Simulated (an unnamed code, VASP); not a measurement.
**One calculation of TiO2, two programs**

```
Ti O
1.0
     6.08051   -1.86494   -0.00012
     6.08051    1.86494   -0.00012
    -1.90555    0.00000    6.25055
Ti O
4 8
Direct
  0.80498 0.80498 0.71643
  0.10094 0.10094 0.70849
  0.19502 0.19502 0.28357
  0.89906 0.89906 0.29151
  0.05830 0.05830 0.37000
  0.63830 0.63830 0.70515
  0.13367 0.13367 0.00340
  0.94170 0.94170 0.63000
  0.73621 0.73621 0.34816
  0.86633 0.86633 0.99660
  0.26379 0.26379 0.65184
  0.36170 0.36170 0.29485
```

Alike in both runs: functional PBEsol; k mesh 6 × 6 × 4; occupations gaussian, width 0.02 eV; no spin polarisation.

The unnamed code relaxed the structure, and its values are those at the end. VASP's run is a single point on that final structure, the one shown.

|  | VASP | unnamed code |
| --- | --- | --- |
| version | VASP 6.6.1 | unnamed code |
| potentials or method | VASP PAW PBE potentials, release 64 (Ti_sv, O) | scalar-relativistic, plane waves, PAW |
| plane-wave cutoff (eV) | 600 | 420 |
| valence electrons in the cell | 96 | 96 |

The unnamed code gave:

| Quantity | Value |
| --- | --- |
| gap on the k mesh at the Fermi level (eV) | 2.82 |
| least direct gap on the mesh (eV) | 3.01 |
| pressure (GPa) | 0.0 |
| rms of the force components (eV/Å) | 0.000 |

Problem. What did VASP give for the same quantities?

Solution. gap on the k mesh at the Fermi level (eV): 2.80; least direct gap on the mesh (eV): 2.99; pressure (GPa): 0.4; rms of the force components (eV/Å): 0.023.

VASP's potentials were made for PBE, not for PBEsol, and the unnamed code warns of the same on its side.

Run times:

|  | unnamed code | VASP |
| --- | --- | --- |
| wall time | 21 s | not given |
| run on | 8 threads | 1 core |
| processor | Intel Xeon 6975P-C (Granite Rapids) | Intel Xeon 8259CL |
| launch command | `dft run input.yaml --threads 8 --pin off --max-ram 22528MiB --backend cpu --events-out ev --progress --plain --runs-dir out` | `mpirun -np 1 vasp_std > vasp.out` |

Each run was timed once on a host shared with other jobs, which can slow it. The unnamed code's time covers its whole relaxation, of 12 steps. The unnamed code was a development build. These times show the scale of the cost.
